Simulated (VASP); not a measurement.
# BaTiO3 (Pm-3m) in VASP: single point with PBEsol

Aim: the single point of BaTiO3 with PBEsol.

Everything below comes from runs of VASP 6.6.1. Logs are shortened: lines on timing, memory, paths and dates and some standing lists are left out, and cuts for length are marked.

### Step 1. The cell of the first run

Symmetry: Pm-3m, No. 221, cubic system. The conventional cell has a = 3.970 Å, b = 3.970 Å, c = 3.970 Å, α = 90.00°, β = 90.00°, γ = 90.00°. Ba (site symmetry m-3m) has 12 O at 2.81 Å and 8 Ti at 3.44 Å within 3.7 Å. Ti (site symmetry m-3m) has 6 O at 1.98 Å within 2.6 Å. O (site symmetry 4/mmm) has 2 Ti at 1.98 Å within 2.6 Å.

### Step 2. Single point, PBEsol

INCAR reads:

```
PREC     = Accurate       # precision mode
ENCUT    = 600            # plane-wave cutoff, eV
EDIFF    = 1E-6           # SCF threshold, eV
ISMEAR   = 0              # smearing method
SIGMA    = 0.02           # smearing width, eV
LREAL    = False          # projectors in reciprocal space
LASPH    = True           # aspherical terms in the spheres
NELM     = 120            # most SCF steps
ALGO     = Normal         # electronic algorithm
ISIF     = 2              # what is computed and relaxed
LWAVE    = False          # write WAVECAR
LCHARG   = True           # write CHGCAR
GGA      = PS             # functional
LELF     = True           # ELF
LVHAR    = True         
NBANDS   = 28             # bands
GGA_COMPAT= False
```

KPOINTS reads:

```
Automatic mesh
0
Gamma
  10 10 10
```

POSCAR reads:

```
BaTiO3
1.0
    3.9698442346      0.0000000000      0.0000000000
    0.0000000000      3.9698442346      0.0000000000
    0.0000000000      0.0000000000      3.9699502907
Ba Ti O
1 1 3
Direct
    0.5000000000      0.5000000000      0.5825414600
    0.0000000000      0.0000000000      0.0825414600
    0.0000000000      0.5000000000      0.0825414600
    0.5000000000      0.0000000000      0.0825414600
    0.0000000000      0.0000000000      0.5825414600
```

Potentials or basis: VASP PAW PBE potentials, release 64 (Ba_sv, Ti_sv, O).

Command:

```console
$ cat potpaw_PBE.64/Ba_sv/POTCAR potpaw_PBE.64/Ti_sv/POTCAR potpaw_PBE.64/O/POTCAR > POTCAR
$ mpirun -np 1 vasp_std > vasp.out
```

OUTCAR:

```text
PREC = Accurate
   ENCUT = 600
   EDIFF = 1E-6
   ISMEAR = 0
   LREAL = False
   LASPH = True
   NELM = 120
   ISIF = 2
   GGA = PS

 ion  position               nearest neighbor table
   1  0.500  0.500  0.583-   5 2.81   5 2.81   5 2.81   5 2.81   4 2.81   4 2.81   4 2.81   4 2.81
                             3 2.81   3 2.81   3 2.81   3 2.81   2 3.44   2 3.44   2 3.44   2 3.44
   2  0.000  0.000  0.083-   3 1.98   4 1.98   3 1.98   4 1.98   5 1.98   5 1.98   1 3.44   1 3.44
                             1 3.44   1 3.44   1 3.44   1 3.44   1 3.44   1 3.44
   3  0.000  0.500  0.083-   2 1.98   2 1.98   1 2.81   1 2.81   1 2.81   1 2.81
   4  0.500  0.000  0.083-   2 1.98   2 1.98   1 2.81   1 2.81   1 2.81   1 2.81
   5  0.000  0.000  0.583-   2 1.98   2 1.98   1 2.81   1 2.81   1 2.81   1 2.81

  LATTYP: Found a simple tetragonal cell.
 ALAT       =     3.9698442346
 C/A-ratio  =     1.0000267154

  Lattice vectors:

 A1 = (   3.9698442346,   0.0000000000,   0.0000000000)
 A2 = (   0.0000000000,   3.9698442346,   0.0000000000)
 A3 = (   0.0000000000,   0.0000000000,   3.9699502907)

Analysis of symmetry for initial positions (statically):
=====================================================================
 Subroutine PRICEL returns:
 Original cell was already a primitive cell.

 Routine SETGRP: Setting up the symmetry group for a
 simple tetragonal supercell.

 Subroutine GETGRP returns: Found 16 space group operations
 (whereof  8 operations were pure point group operations)
 out of a pool of 16 trial point group operations.

The static configuration has the point symmetry C_4v.
 The point group associated with its full space group is D_4h.

Analysis of symmetry for dynamics (positions and initial velocities):
=====================================================================
 Subroutine PRICEL returns:
 Original cell was already a primitive cell.

 Routine SETGRP: Setting up the symmetry group for a
 simple tetragonal supercell.

 Subroutine GETGRP returns: Found 16 space group operations
 (whereof  8 operations were pure point group operations)
 out of a pool of 16 trial point group operations.

The dynamic configuration has the point symmetry C_4v.
 The point group associated with its full space group is D_4h.

 Subroutine INISYM returns: Found 16 space group operations
 (whereof  8 operations are pure point group operations),
 and found     1 'primitive' translations

----------------------------------------------------------------------------------------

                                     Primitive cell

  volume of cell :      62.5651

  direct lattice vectors                    reciprocal lattice vectors
     3.969844235  0.000000000  0.000000000     0.251899052  0.000000000  0.000000000
     0.000000000  3.969844235  0.000000000     0.000000000  0.251899052  0.000000000
     0.000000000  0.000000000  3.969950291     0.000000000  0.000000000  0.251892323

  length of vectors
     3.969844235  3.969844235  3.969950291     0.251899052  0.251899052  0.251892323

  position of ions in fractional coordinates (direct lattice)
     0.500000000  0.500000000  0.582541460
     0.000000000  0.000000000  0.082541460
     0.000000000  0.500000000  0.082541460
     0.500000000  0.000000000  0.082541460
     0.000000000  0.000000000  0.582541460

  ion indices of the primitive-cell ions
   primitive index   ion index
                 1           1
                 2           2
                 3           3
                 4           4
                 5           5

----------------------------------------------------------------------------------------

 KPOINTS: Automatic mesh

Automatic generation of k-mesh.
 Grid dimensions read from file:
 generate k-points for:   10   10   10

 Generating k-lattice:

  Cartesian coordinates                     Fractional coordinates (reciprocal lattice)
     0.025189905  0.000000000  0.000000000     0.100000000  0.000000000  0.000000000
     0.000000000  0.025189905  0.000000000     0.000000000  0.100000000  0.000000000
     0.000000000  0.000000000  0.025189232     0.000000000  0.000000000  0.100000000

  Length of vectors
     0.025189905  0.025189905  0.025189232

  Shift w.r.t. Gamma in fractional coordinates (k-lattice)
     0.000000000  0.000000000  0.000000000

 Subroutine IBZKPT returns following result:
 ===========================================

 Found    126 irreducible k-points:

 Following reciprocal coordinates:
            Coordinates               Weight
  0.000000  0.000000  0.000000      1.000000
  0.100000  0.000000  0.000000      4.000000
  0.200000  0.000000  0.000000      4.000000
  0.300000  0.000000  0.000000      4.000000
  0.400000  0.000000  0.000000      4.000000
  0.500000  0.000000  0.000000      2.000000
[... 16 lines left out ...]
  0.100000  0.000000  0.100000      8.000000
  0.200000  0.000000  0.100000      8.000000
 [... further k-points ...]
   k-points           NKPTS =    126   k-points in BZ     NKDIM =    126   number of bands    NBANDS=     28
   number of dos      NEDOS =    301   number of ions     NIONS =      5
   total plane-waves  NPLWV =  32768
   dimension x,y,z NGX =    32 NGY =   32 NGZ =   32
   dimension x,y,z NGXF=    64 NGYF=   64 NGZF=   64
   ions per type =               1   1   3
   NGX,Y,Z   is equivalent  to a cutoff of  13.40, 13.40, 13.40 a.u.
   NGXF,Y,Z  is equivalent  to a cutoff of  26.80, 26.80, 26.80 a.u.
 SYSTEM =  unknown system
   PREC   = accura    normal or accurate (medium, high low for compatibility)
   ISTART =      0    job   : 0-new  1-cont  2-samecut
   ICHARG =      2    charge: 1-file 2-atom 10-const
   ISPIN  =      1    spin polarized calculation?
   LNONCOLLINEAR =      F non collinear calculations
   LSORBIT =      F    spin-orbit coupling
   LASPH  =      T    aspherical Exc in radial PAW
   ENCUT  =  600.0 eV  44.10 Ry    6.64 a.u.   7.93  7.93  7.93*2*pi/ulx,y,z
   NELM   =    120;   NELMIN=  2; NELMDL= -5     # of ELM steps
   EDIFF  = 0.1E-05   stopping-criterion for ELM
   LREAL  =      F    real-space projection
   EDIFFG = 0.1E-04   stopping-criterion for IOM
   NSW    =      0    number of steps for IOM
   IBRION =     -1    ionic relax: 0-MD 1-quasi-New 2-CG
   NFREE  =      0    steps in history (QN), initial steepest desc. (CG)
   ISIF   =      2    stress and relaxation
   ISYM   =      2    0-nonsym 1-usesym 2-fastsym
   POTIM  = 0.5000    time-step for ionic-motion
   TEBEG  =    0.0;   TEEND  =   0.0 temperature during run
   PSTRESS=    0.0 pullay stress
   NELECT =      40.0000    total number of electrons
   NUPDOWN=      -1.0000    fix difference up-down
   EMIN   =  10.00;   EMAX   =-10.00  energy-range for DOS
   EFERMI =   0.00;   METHOD = LEGACY
   ISMEAR =     0;   SIGMA  =   0.02  broadening in eV -4-tet -1-fermi 0-gaus
   EFERMI_NEDOS =   21; number of points for ismear=-14 and -15
   IALGO  =     38    algorithm
   IMIX   =      4    mixing-type and parameters
     AMIX     =   0.40;   BMIX     =  1.00
     AMIX_MAG =   1.60;   BMIX_MAG =  1.00
  volume/ion in A,a.u.               =      12.51        84.44
  Fermi-wavevector in a.u.,A,eV,Ry     =   1.410319  2.665117 27.062001  1.989001
  Thomas-Fermi vector in A             =   2.532285
   LORBIT       =      0    0 simple, 1 ext, 2 COOP (PROOUT), +10 PAW based schemes
   GGA     = PS    functional components
   LHFCALC =     F    Hartree Fock is set to
   AEXX    =    0.0000 exact exchange contribution
   IVDW    =     0    specifies the selected vdW correction
   LEPSILON=     F    determine dielectric tensor
   LRPA    =     F    only Hartree local field effects (RPA)
 non-spin polarized calculation
 Gauss-broadening in eV      SIGMA  =   0.02
  energy-cutoff  :      600.00
  volume of cell :       62.57
 maximum number of plane-waves:      2176
 NGX is ok and might be reduce to    32
   NGX = 15   NGY = 15   NGZ = 15

 number of electron      39.9999987 magnetization

 Free energy of the ion-electron system (eV)
  ---------------------------------------------------
  ext. energy  EPLUGINS =         0.00000000
  ---------------------------------------------------
  free energy    TOTEN  =       -41.98247903 eV

  energy without entropy =      -41.98247903  energy(sigma->0) =      -41.98247903

 E-fermi :   3.9879     XC(G=0): -11.6474

 val. band max:        3.8813870380   @ k =   0.5000   0.5000   0.5000
 cond. band min:       5.6252950095   @ k =   0.0000   0.0000   0.0000
 fundamental gap:      1.7439079715
 Fermi energy:         3.9878535558

 k-point     1 :       0.0000    0.0000    0.0000
  band No.  band energies     occupation
      1     -52.3872      2.00000
      2     -28.7257      2.00000
      3     -28.7257      2.00000
      4     -28.7257      2.00000
      5     -20.8232      2.00000
      6     -12.9892      2.00000
[... 20 lines left out ...]
     27       8.8233      0.00000
     28      11.3417      0.00000

 k-point     2 :       0.1000    0.0000    0.0000
  band No.  band energies     occupation
      1     -52.3871      2.00000
      2     -28.7316      2.00000
      3     -28.7255      2.00000
      4     -28.7255      2.00000
      5     -20.8101      2.00000
      6     -12.9958      2.00000
[... 20 lines left out ...]
     27       9.0323      0.00000
     28      11.5909      0.00000

 k-point     3 :       0.2000    0.0000    0.0000
  band No.  band energies     occupation
      1     -52.3868      2.00000
      2     -28.7469      2.00000
      3     -28.7249      2.00000
      4     -28.7249      2.00000
      5     -20.7755      2.00000
      6     -13.0426      2.00000
[... 20 lines left out ...]
     27       9.6125      0.00000
     28      12.2932      0.00000

 k-point     4 :       0.3000    0.0000    0.0000
  band No.  band energies     occupation
      1     -52.3864      2.00000
      2     -28.7657      2.00000
      3     -28.7241      2.00000
      4     -28.7241      2.00000
      5     -20.7319      2.00000
      6     -13.1406      2.00000
[... 20 lines left out ...]
     27      10.4201      0.00000
     28      12.2585      0.00000

 k-point     5 :       0.4000    0.0000    0.0000
  band No.  band energies     occupation
      1     -52.3861      2.00000
      2     -28.7808      2.00000
      3     -28.7235      2.00000
      4     -28.7235      2.00000
      5     -20.6960      2.00000
      6     -13.2369      2.00000
[... 20 lines left out ...]
     27      11.1872      0.00000
     28      12.1573      0.00000

 k-point     6 :       0.5000    0.0000    0.0000
  band No.  band energies     occupation
      1     -52.3860      2.00000
      2     -28.7866      2.00000
      3     -28.7233      2.00000
      4     -28.7233      2.00000
      5     -20.6821      2.00000
      6     -13.2759      2.00000
[... 463 lines left out ...]
      5     -20.5944      2.00000
      6     -12.6436      2.00000
[... 20 lines left out ...]
     27      12.1741      0.00000
     28      13.9231      0.00000

 k-point    22 :       0.0000    0.0000    0.1000
  band No.  band energies     occupation
      1     -52.3871      2.00000
      2     -28.7316      2.00000
      3     -28.7255      2.00000
      4     -28.7255      2.00000
      5     -20.8101      2.00000
      6     -12.9959      2.00000
[... 20 lines left out ...]
     27       9.0325      0.00000
     28      11.5908      0.00000

 k-point    23 :       0.1000    0.0000    0.1000
  band No.  band energies     occupation
      1     -52.3870      2.00000
      2     -28.7315      2.00000
      3     -28.7311      2.00000
      4     -28.7253      2.00000
      5     -20.7974      2.00000
      6     -12.9955      2.00000
[... 20 lines left out ...]
     27       9.2377      0.00000
     28      11.7717      0.00000

 k-point    24 :       0.2000    0.0000    0.1000
  band No.  band energies     occupation
      1     -52.3867      2.00000
      2     -28.7466      2.00000
      3     -28.7307      2.00000
      4     -28.7247      2.00000
      5     -20.7640      2.00000
      6     -13.0241      2.00000
[... 20 lines left out ...]
     27       9.8096      0.00000
     28      12.2834      0.00000

 [... further k-points ...]

------------------------ aborting loop because EDIFF is reached ----------------------------------------

  FORCE on cell =-STRESS in cart. coord.  units (eV):
  Direction    XX          YY          ZZ          XY          YZ          ZX
  --------------------------------------------------------------------------------------
  -------------------------------------------------------------------------------------
  Total        0.7335632      0.7335632      0.7307817      0.0000000      0.0000000      0.0000000
  in kB       18.7852124     18.7852124     18.7139827      0.0000000      0.0000000      0.0000000
  external PRESSURE =      18.7614692 kB  Pullay stress =       0.0000000 kB

 VOLUME and BASIS-vectors are now :
 -----------------------------------------------------------------------------
  energy-cutoff  :      600.00
  volume of cell :       62.57
      direct lattice vectors                 reciprocal lattice vectors
     3.969844235  0.000000000  0.000000000     0.251899052  0.000000000  0.000000000
     0.000000000  3.969844235  0.000000000     0.000000000  0.251899052  0.000000000
     0.000000000  0.000000000  3.969950291     0.000000000  0.000000000  0.251892323

 POSITION                                       TOTAL-FORCE (eV/Angst)
 -----------------------------------------------------------------------------------
      1.98492      1.98492      2.31266        -0.000000      0.000000     -0.000000
      0.00000      0.00000      0.32769        -0.000000     -0.000000     -0.000000
      0.00000      1.98492      0.32769        -0.000000      0.000000     -0.000000
      1.98492      0.00000      0.32769        -0.000000     -0.000000     -0.000000
      0.00000      0.00000      2.31266         0.000000     -0.000000      0.000000
 -----------------------------------------------------------------------------------
    total drift:                                0.000000     -0.000000     -0.000157

  FREE ENERGIE OF THE ION-ELECTRON SYSTEM (eV)
  ---------------------------------------------------
  free  energy   TOTEN  =       -41.9824790288 eV

  energy  without entropy=      -41.9824790288  energy(sigma->0) =      -41.98247903
```

Wall time 2.8 min (1 thread of Intel Xeon Platinum 8259CL at 2.50GHz (Skylake/Cascade Lake), shared host); peak memory 0.38 GiB.

Results:

* Free energy: -41.9825 eV
* Pressure: 1.9 GPa
* Band gap on the k mesh: 1.74 eV (least direct gap 1.86 eV)

Caveat: the PAW data sets were made with another functional, which shifts forces and pressure a little; spin-orbit coupling is left out, which moves the levels of the heavy elements. A k mesh can miss the band edges.
